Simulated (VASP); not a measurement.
Runs of VASP 6.6.1 on O. The structure is that of space group Fm-3m (No. 225), or close to it. The cells are those of the table. 

| task | level | cell | cutoff (eV) | smearing | gap on the mesh (eV) | pressure (GPa) |
| --- | --- | --- | --- | --- | --- | --- |
| electric field gradients | r2SCAN | a = 2.243 Å, angles 60.0°, 1 atom | 580 | fermi-dirac 0.03 eV | none | -5.8 |
| single point | PBEsol | a = 2.213 Å, angles 60.0°, 1 atom | 600 | fermi-dirac 0.03 eV | none | -4.4 |
| single point | r2SCAN | a = 2.243 Å, angles 60.0°, 1 atom | 660 | methfessel-paxton 0.005 eV | none | -6.1 |
| electric field gradients | PBEsol | a = 2.213 Å, angles 60.0°, 1 atom | 520 | fermi-dirac 0.03 eV | none | (a) |
| single point | r2SCAN | a = 2.243 Å, angles 60.0°, 1 atom | 660 | fermi-dirac 0.03 eV | none | -6.1 |

Alike in all rows: potentials or basis VASP PAW PBE potentials, release 64 (O); no spin polarisation; k mesh 16 × 16 × 16.

Task: Estimate the missing entries.

Result: (a) -4.5.

Caveats: the cell stands under tension; the PAW data sets were made with another functional, which shifts forces and pressure a little.

A gap of «none» marks levels without a gap at the run's occupations.

Time and hardware: 5 timed runs behind this needed 2.5 to 24 s of wall time each (median 23 s), on one MPI rank of Intel Xeon 6975P-C (Granite Rapids). Of these: PBEsol single point, 4 s; r2SCAN single point (2 runs), 23 s each. Launch command: `mpirun -np 1 vasp_std > vasp.out`. Each time covers all that its run computed. The hosts were shared, so the times are rough.
